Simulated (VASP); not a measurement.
Wanted: the native input for a VASP 6.6.1 run.

| Quantity | Value |
| --- | --- |
| Task | single point |
| Functional | PBE |
| Potentials or basis | VASP PAW PBE potentials, release 64 (In_d, As) |
| Cutoff | 520 eV |
| k mesh | 7 × 7 × 7 |
| Occupations | gaussian, width 0.02 eV |
| Spin | no spin polarisation |
| Further INCAR settings | ALGO = Normal; EDIFF = 1e-07 |

The structure of InAs lies in POSCAR:

```
InAs
1.0
    0.0000000000      3.0180000000      3.0180000000
    3.0180000000      0.0000000000      3.0180000000
    3.0180000000      3.0180000000      0.0000000000
In As
1 1
Direct
    0.0015880000     -0.0003590000      0.0009890000
    0.7473860000      0.7520600000      0.7494470000
```

This cell differs from its parent crystal: atoms moved at random.

These files were run (other wordings do the same):

INCAR

```
SYSTEM = InAs
ALGO = Normal ; EDIFF = 1E-7
ENCUT = 520 ; ISIF = 2
ISMEAR = 0 ; LASPH = .True.
LCHARG = .False. ; LREAL = .False.
LWAVE = .False. ; NELM = 100
PREC = Accurate ; SIGMA = 0.02
```

KPOINTS

```
k-points
0
Gamma
  7 7 7
```

Potentials or basis: VASP PAW PBE potentials, release 64 (In_d, As).

Run with:

```bash
$ cat potpaw_PBE.64/In_d/POTCAR potpaw_PBE.64/As/POTCAR > POTCAR
$ mpirun -np 1 vasp_std > vasp.out
```

It gave:

```
Pressure               : 4.4 GPa
Largest force          : 0.141 eV/Å
Band gap on the k mesh : 0.03 eV
```

Caveat: the cell differs from its parent crystal (atoms moved at random); the cell stands under pressure; spin-orbit coupling is left out, which moves the levels of the heavy elements.

It took 110 s on 1 thread of Intel(R) Xeon(R) Platinum 8259CL CPU @ 2.50GHz (Skylake/Cascade Lake), on a shared host, peak memory 0.27 GiB.
